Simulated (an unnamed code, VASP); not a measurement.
## CuI in VASP and in the unnamed code

The input INCAR:

```
SYSTEM = CuI
ALGO = Normal ; EDIFF = 1E-6
ENCUT = 600 ; GGA = PE
GGA_COMPAT = .FALSE. ; ISIF = 2
ISMEAR = 0 ; LASPH = .TRUE.
LCHARG = .FALSE. ; LREAL = .FALSE.
LWAVE = .FALSE. ; NBANDS = 86
NELM = 120 ; PREC = Accurate
SIGMA = 0.02
```

File KPOINTS:

```
k-points
0
G
  2 2 2
  0 0 0
```

Contents of POSCAR:

```
CuI
1.0
    0.0000000000      6.0630000000      6.0630000000
    6.0630000000      0.0000000000      6.0630000000
    6.0630000000      6.0630000000      0.0000000000
Cu I
8 8
Direct
    0.1250000000      0.1250000000      0.1250000000
    0.1250000000      0.1250000000      0.6250000000
    0.1250000000      0.6250000000      0.1250000000
    0.1250000000      0.6250000000      0.6250000000
    0.6250000000      0.1250000000      0.1250000000
    0.6250000000      0.1250000000      0.6250000000
    0.6250000000      0.6250000000      0.1250000000
    0.6250000000      0.6250000000      0.6250000000
    0.0000000000      0.0000000000      0.0000000000
    0.0000000000      0.0000000000      0.5000000000
    0.0000000000      0.5000000000      0.0000000000
    0.0000000000      0.5000000000      0.5000000000
    0.5000000000      0.0000000000      0.0000000000
    0.5000000000      0.0000000000      0.5000000000
    0.5000000000      0.5000000000      0.0000000000
    0.5000000000      0.5000000000      0.5000000000
```

Input for the unnamed code:

```yaml
crystal:
  lattice:
    - [0.0, 3.0315, 3.0315]
    - [3.0315, 0.0, 3.0315]
    - [3.0315, 3.0315, 0.0]
  atoms:
    - { symbol: Cu, position: [0.25, 0.25, 0.25] }
    - { symbol: I, position: [0.0, 0.0, 0.0] }
  supercell: [2, 2, 2]
kpoints:
  mp_grid:
    grid: [2, 2, 2]
hamiltonian:
  xc: pbe
  pseudopotentials:
    kind: paw
scf:
  occupations:
    method: gaussian
    width: 0.02
output:
  eigenvalues: true
```

Alike in both runs: task single point; functional PBE; k mesh 2 × 2 × 2; occupations gaussian, width 0.02 eV; no spin polarisation.

```csv
,VASP,unnamed code
version,VASP 6.6.1,unnamed code
potentials or method,"VASP PAW PBE potentials, release 64 (Cu, I), cutoff 600 eV","plane waves, PAW"
valence electrons in the cell,144,288
```

|  | VASP | unnamed code | unnamed code less VASP |
| --- | --- | --- | --- |
| gap on the k mesh at the Fermi level (eV) | 1.14 | 1.12 | -0.022 |

VASP's potentials hold 144 valence electrons a cell and the unnamed code's 288, so a difference there can come from the potentials and not from the codes.

The k mesh is coarse, so the values compare programs but aren't converged. Spin-orbit coupling is off throughout.
